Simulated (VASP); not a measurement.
# Si3Ge: single point with r2SCAN

Crystal: Si3Ge.

```xyz
4
Lattice="0.0000 -2.7439 -2.7439 -2.7439 0.0000 -2.7439 2.7439 2.7439 -5.4878" Properties=species:S:1:pos:R:3 pbc="T T T"
Ge    0.0000    0.0000   -5.4878
Si    0.0000    0.0000    0.0000
Si   -1.3719   -1.3719   -4.1158
Si    1.3719    1.3719   -4.1158
```

```json
{
 "Program": "VASP 6.6.1",
 "Task": "single point",
 "Functional": "r2SCAN",
 "Potentials or basis": "VASP PAW PBE potentials, release 64 (Ge_d, Si)",
 "Cutoff": "550 eV",
 "k mesh": "6 × 6 × 6",
 "Occupations": "gaussian, width 0.1 eV",
 "Spin": "no spin polarisation"
}
```

```
Pressure               : 0.2 GPa
Largest force          : 0.431 eV/Å
Band gap on the k mesh : 0.84 eV (least direct gap 1.48 eV)
```

Forces in eV/Å, atoms in the order of the input:
```
Ge   0.023  0.023 -0.023
Si  -0.015 -0.015  0.015
Si  -0.249 -0.249  0.249
Si   0.241  0.241 -0.241
```

Stress tensor (GPa, compression positive):
```
 0.20 -0.08  0.08
-0.08  0.20  0.08
 0.08  0.08  0.20
```

Levels at points of the mesh, in eV from the valence-band top:
| k point | band 11 | band 12 | band 13 | band 14 | band 15 | band 16 |
| --- | --- | --- | --- | --- | --- | --- |
| (0.00, 0.00, 0.00) | -0.01 | 0.00 | 0.00 | 1.48 | 2.71 | 2.71 |
| (0.50, 0.00, 0.00) | -3.71 | -2.42 | -2.37 | 1.63 | 1.88 | 4.68 |
| (0.50, 0.50, 0.00) | -3.09 | -1.34 | -1.34 | 0.84 | 1.01 | 1.58 |
| (0.00, 0.00, 0.50) | -0.93 | -0.77 | -0.77 | 1.97 | 2.10 | 3.61 |

Wall time 6.2 min on 1 thread of Intel Xeon 8481C (shared host), peak memory 0.24 GiB.

Caveat: the PAW data sets were made with another functional, which shifts forces and pressure a little. A k mesh can miss the band edges.
